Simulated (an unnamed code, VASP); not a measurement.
## La in VASP and in the unnamed code

```xyz
2
Lattice="-4.0316 4.0430 1.7390 4.0430 -4.0316 1.7390 2.1908 2.1908 -1.7182" Properties=species:S:1:pos:R:3 pbc="T T T"
La   -1.8251    6.2181    0.0208
La   -0.9333    3.1355    0.8799
```

Alike in both runs: task single point; functional PBEsol; k mesh 12 × 12 × 11; occupations fermi-dirac, width 0.1 eV; no spin polarisation.

```csv
,VASP,unnamed code
version,VASP 6.6.1,unnamed code
potentials or method,"VASP PAW PBE potentials, release 64 (La)","plane waves (420 eV) with PAW, scalar-relativistic"
plane-wave cutoff (eV),520,420
valence electrons in the cell,22,22
```

```tsv
	VASP	unnamed code	unnamed code less VASP
pressure (GPa)	2.7	2.6	-0.11
traceless stress, the component that is largest in VASP (GPa)	0.26	0.25	-0.002
```

VASP's potentials were made for PBE, not for PBEsol, and the unnamed code warns of the same on its side. The functional is the same, so the differences come from potentials, cutoffs and numerics.

Spin-orbit coupling is off throughout.

Time and hardware:

- unnamed code: 13 s of wall time on 2 threads of an Arm Neoverse V2, started by `dft run input.yaml --threads 2 --pin off --max-ram 5120MiB --backend cpu --events-out ev --progress --plain --runs-dir out`.

Each run was timed once on a shared host, so it is rough. A run may also have computed things that aren't shown. The unnamed code was a development build.
